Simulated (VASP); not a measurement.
# SiC (F-43m) in VASP: further runs, part 3 of 3

VASP 6.6.1.

### 6 Relaxation of cell and atoms, PBE+D3(BJ), target pressure 187.5 GPa, at which the enthalpy is minimised

This run uses another cell than the first one, of 6.89 Å³/atom.

File INCAR:

```
PREC     = Accurate       # precision mode
ENCUT    = 600            # plane-wave cutoff, eV
EDIFF    = 1E-7           # SCF threshold, eV
ISMEAR   = 0              # smearing method
SIGMA    = 0.02           # smearing width, eV
LREAL    = False          # projectors in reciprocal space
LASPH    = True           # aspherical terms in the spheres
NELM     = 120            # most SCF steps
ALGO     = Normal         # electronic algorithm
ISIF     = 3              # what is computed and relaxed
LWAVE    = False          # write WAVECAR
LCHARG   = False          # write CHGCAR
GGA      = PE             # functional
IVDW     = 12             # dispersion correction
IBRION   = 2              # ionic algorithm
NSW      = 70             # ionic steps
EDIFFG   = -0.004         # ionic threshold
PSTRESS  = 1875.0       
GGA_COMPAT= False        
NELMIN   = 4
```

File KPOINTS:

```
regular mesh
0
Gamma
  16 16 16
```

File POSCAR:

```
SiC
1.0
    0.0000000000      1.9026530101      1.9026530101
    1.9026530101      0.0000000000      1.9026530101
    1.9026530101      1.9026530101      0.0000000000
Si C
1 1
Direct
    0.0000000000      0.0000000000      0.0000000000
    0.2500000000      0.2500000000      0.2500000000
```

Potentials or basis: VASP PAW PBE potentials, release 64 (Si, C).

Command:

```
$ cat potpaw_PBE.64/Si/POTCAR potpaw_PBE.64/C/POTCAR > POTCAR
$ mpirun -np 1 vasp_std > vasp.out
```

OUTCAR:

```text
PREC = Accurate
   ENCUT = 600
   EDIFF = 1E-7
   ISMEAR = 0
   LREAL = False
   LASPH = True
   NELM = 120
   ISIF = 3
   GGA = PE
   IVDW = 12
   IBRION = 2
   NSW = 70
   EDIFFG = -0.004
   PSTRESS = 1875.0
   NELMIN = 4
 IVDW          = 12

 ion  position               nearest neighbor table
   1  0.000  0.000  0.000-   2 1.65   2 1.65   2 1.65   2 1.65
   2  0.250  0.250  0.250-   1 1.65   1 1.65   1 1.65   1 1.65

  LATTYP: Found a face centered cubic cell.
 ALAT       =     3.8053060202

  Lattice vectors:

 A1 = (   0.0000000000,   1.9026530101,   1.9026530101)
 A2 = (   1.9026530101,   0.0000000000,   1.9026530101)
 A3 = (   1.9026530101,   1.9026530101,   0.0000000000)

Analysis of symmetry for initial positions (statically):
=====================================================================
 Subroutine PRICEL returns:
 Original cell was already a primitive cell.

 Routine SETGRP: Setting up the symmetry group for a
 face centered cubic supercell.

 Subroutine GETGRP returns: Found 24 space group operations
 (whereof 24 operations were pure point group operations)
 out of a pool of 48 trial point group operations.

The static configuration has the point symmetry T_d .

Analysis of symmetry for dynamics (positions and initial velocities):
=====================================================================
 Subroutine PRICEL returns:
 Original cell was already a primitive cell.

 Routine SETGRP: Setting up the symmetry group for a
 face centered cubic supercell.

 Subroutine GETGRP returns: Found 24 space group operations
 (whereof 24 operations were pure point group operations)
 out of a pool of 48 trial point group operations.

The dynamic configuration has the point symmetry T_d .

 Subroutine INISYM returns: Found 24 space group operations
 (whereof 24 operations are pure point group operations),
 and found     1 'primitive' translations

[... 98 lines left out ...]
   IBRION =      2    ionic relax: 0-MD 1-quasi-New 2-CG
   NFREE  =      1    steps in history (QN), initial steepest desc. (CG)
   ISIF   =      3    stress and relaxation
   ISYM   =      2    0-nonsym 1-usesym 2-fastsym
   POTIM  = 0.5000    time-step for ionic-motion
   TEBEG  =    0.0;   TEEND  =   0.0 temperature during run
   PSTRESS= 1875.0 pullay stress
   NELECT =       8.0000    total number of electrons
   NUPDOWN=      -1.0000    fix difference up-down
   EMIN   =  10.00;   EMAX   =-10.00  energy-range for DOS
   EFERMI =   0.00;   METHOD = LEGACY
   ISMEAR =     0;   SIGMA  =   0.02  broadening in eV -4-tet -1-fermi 0-gaus
   EFERMI_NEDOS =   21; number of points for ismear=-14 and -15
   IALGO  =     38    algorithm
   IMIX   =      4    mixing-type and parameters
     AMIX     =   0.40;   BMIX     =  1.00
     AMIX_MAG =   1.60;   BMIX_MAG =  1.00
  volume/ion in A,a.u.               =       6.89        46.48
  Fermi-wavevector in a.u.,A,eV,Ry     =   1.365847  2.581076 25.382168  1.865537
  Thomas-Fermi vector in A             =   2.492039
   LORBIT       =      0    0 simple, 1 ext, 2 COOP (PROOUT), +10 PAW based schemes
   GGA     = PE    functional components
   LHFCALC =     F    Hartree Fock is set to
   AEXX    =    0.0000 exact exchange contribution
   IVDW    =    12    specifies the selected vdW correction
   LEPSILON=     F    determine dielectric tensor
   LRPA    =     F    only Hartree local field effects (RPA)
 conjugate gradient relaxation of ions
 non-spin polarized calculation
 Gauss-broadening in eV      SIGMA  =   0.02
  energy-cutoff  :      600.00
  volume of cell :       13.78
 maximum number of plane-waves:       477
 NGX is ok and might be reduce to    24

--------------------------------------- Ionic step        1  -------------------------------------------

 number of electron       8.0000000 magnetization

 Free energy of the ion-electron system (eV)
  ---------------------------------------------------
  ext. energy  EPLUGINS =         0.00000000
  ---------------------------------------------------
  free energy    TOTEN  =       -11.86547106 eV

  energy without entropy =      -11.86547106  energy(sigma->0) =      -11.86547106

------------------------ aborting loop because EDIFF is reached ----------------------------------------

 Edisp (eV)   -0.90682

 E8    (eV) :    -0.3399
[... 75 lines left out ...]
--------------------------------------- Ionic step        3  -------------------------------------------

 number of electron       8.0000000 magnetization

 Free energy of the ion-electron system (eV)
  ---------------------------------------------------
  ext. energy  EPLUGINS =         0.00000000
  ---------------------------------------------------
  free energy    TOTEN  =       -11.85187949 eV

  energy without entropy =      -11.85187949  energy(sigma->0) =      -11.85187949

 E-fermi :  13.5571     XC(G=0): -13.2324

 val. band max:       13.3847490338   @ k =  -0.0625   0.0625   0.0000
 cond. band min:      14.2483515892   @ k =   0.5000   0.5000   0.0000
 fundamental gap:      0.8636025554
 Fermi energy:        13.5570650776

 k-point     1 :       0.0000    0.0000    0.0000
  band No.  band energies     occupation
      1      -5.5703      2.00000
      2      13.3692      2.00000
      3      13.3692      2.00000
      4      13.3692      2.00000
      5      24.1990      0.00000
      6      24.1990      0.00000
      7      24.1990      0.00000
      8      24.6354      0.00000
[... 243 lines left out ...]
 k-point    24 :      -0.0625    0.0625    0.0000
  band No.  band energies     occupation
      1      -5.2938      2.00000
      2      12.4074      2.00000
      3      12.8884      2.00000
      4      13.3847      2.00000
      5      23.8467      0.00000
      6      24.3836      0.00000
      7      24.7079      0.00000
      8      25.4028      0.00000

 [... further k-points ...]

------------------------ aborting loop because EDIFF is reached ----------------------------------------

 Edisp (eV)   -0.90755

 E8    (eV) :    -0.3402
[... 29 lines left out ...]
  energy  without entropy=      -12.7594299843  energy(sigma->0) =      -12.75942998

  enthalpy is  TOTEN    =         3.3489687394 eV   P V=       16.1083987237

 reached required accuracy - stopping structural energy minimisation
```

Wall time 23 s (1 thread of Intel Xeon 8481C, shared host); peak memory 0.16 GiB.

What came out:

```yaml
Free_energy: -12.7594 eV
Relaxed_volume: 6.88 Å³/atom
Relaxed_cell: a = 2.690 Å, b = 2.690 Å, c = 2.690 Å, α = 60.00°, β = 60.00°, γ = 60.00°
Space_group_after_relaxing_to_0.1_Å: F-43m (No. 216)
Energy_change_on_relaxing_the_run_minimises_the_enthalpy: +6.4 meV/atom
Ionic_steps: 3
Pressure_after_relaxing: 187.5 GPa
Band_gap_on_the_k_mesh: 0.86 eV (least direct gap 4.80 eV)
Dispersion_energy_per_atom: -0.454 eV
```

Step by step:
```csv
step,energy change (eV),largest force (eV/Å),pressure (GPa),volume (Å³)
1,0.0000,0.0000,186.88,13.78
2,0.0626,0.0000,190.01,13.72
3,0.0129,0.0000,187.52,13.76
```

Final structure:
```
CELL_PARAMETERS angstrom
0.00000 1.90215 1.90215
1.90215 0.00000 1.90215
1.90215 1.90215 0.00000
ATOMIC_POSITIONS crystal
Si 0.00000 0.00000 0.00000
C 0.25000 0.25000 0.25000
```

Caveat: the cell is relaxed towards a set pressure, so the run minimises the enthalpy, not the energy. A k mesh can miss the band edges.

### 7 Overview

| cell | k mesh | gap on the mesh (eV) | pressure (GPa) |
| --- | --- | --- | --- |
| relaxed to 125 GPa from a = 2.770 Å, angles 60.0°, 2 atoms | 16 × 16 × 16 | 0.99 | 125.0 |
| relaxed to 250 GPa from a = 2.629 Å, angles 60.0°, 2 atoms | 16 × 16 × 16 | 0.76 | 250.0 |
| relaxed to 75 GPa from a = 2.770 Å, angles 60.0°, 2 atoms | 16 × 16 × 16 | 1.11 | 75.0 |
| relaxed to 125 GPa from a = 2.770 Å, angles 60.0°, 2 atoms | 12 × 12 × 12 | 1.00 | 125.0 |
| relaxed to 187.5 GPa from a = 2.691 Å, angles 60.0°, 2 atoms | 16 × 16 × 16 | 0.86 | 187.5 |

Alike in all rows: task relaxation of cell and atoms; level PBE+D3(BJ); potentials or basis VASP PAW PBE potentials, release 64 (Si, C); no spin polarisation; cutoff (eV) 600; smearing gaussian 0.02 eV.

Caveats: the cell is relaxed towards a set pressure, so the run minimises the enthalpy, not the energy; semilocal functionals underestimate gaps, and a narrow one can read as zero (at least some runs).

Absolute energies hang on the potentials; compare differences alone.
